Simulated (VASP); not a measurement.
## Mg2O5: single point with PBE

Mg2O5:

```
CELL_PARAMETERS angstrom
3.58376 0.00000 0.00000
-1.79188 3.10362 0.00000
0.00000 0.00000 7.69417
ATOMIC_POSITIONS crystal
Mg 0.00000 0.00000 0.00000
Mg 0.00000 0.00000 0.50000
O 0.50000 0.00000 0.50000
O 0.00000 0.50000 0.50000
O 0.50000 0.50000 0.50000
O 0.00000 0.00000 0.20307
O 0.00000 0.00000 0.79693
```

The cell was generated, and may not be a known phase.

```
Program             : VASP 6.6.1
Task                : single point
Functional          : PBE
Potentials or basis : VASP PAW PBE potentials, release 64 (Mg, O)
Cutoff              : 600 eV
k mesh              : 6 × 6 × 2
Occupations         : gaussian, width 0.1 eV
Spin                : no spin polarisation
```

- Pressure: 50.0 GPa
- Largest force: 10.503 eV/Å
- Band gap on the k mesh: zero (bands 17 and 18 overlap by 0.25 eV)

Forces on the atoms (eV/Å):
```
Mg    0.000   0.000   0.000
Mg    0.000   0.000   0.000
O     0.000   0.000   0.000
O     0.000   0.000   0.000
O     0.000   0.000   0.000
O     0.000   0.000  10.503
O     0.000   0.000 -10.503
```

Stress tensor (GPa, compression positive):
```
48.19  0.00  0.00
 0.00 48.19  0.00
 0.00  0.00 53.61
```

Levels at points of the mesh, in eV from the Fermi level:
```
           k point  band 15  band 16  band 17  band 18  band 19  band 20
(0.00, 0.00, 0.00)     0.03     0.07     0.07     2.11     2.62     4.37
(0.50, 0.00, 0.00)    -0.91    -0.67    -0.23    -0.17     0.13     3.88
(0.00, 0.00, 0.50)     0.03     0.06     0.06     2.11     2.82     4.37
(0.50, 0.00, 0.50)    -0.93    -0.92    -0.41    -0.12     0.09     3.88
```

Wall time 41 s on 1 thread of Intel Xeon 8481C, on a shared host, peak memory 0.23 GiB.

Caveat: the k points lie up to 0.41 Å⁻¹ apart; semilocal functionals underestimate gaps, and a narrow one can read as zero; forces of over 1 eV/Å act on the atoms, so gaps and moduli don't describe the material at rest.
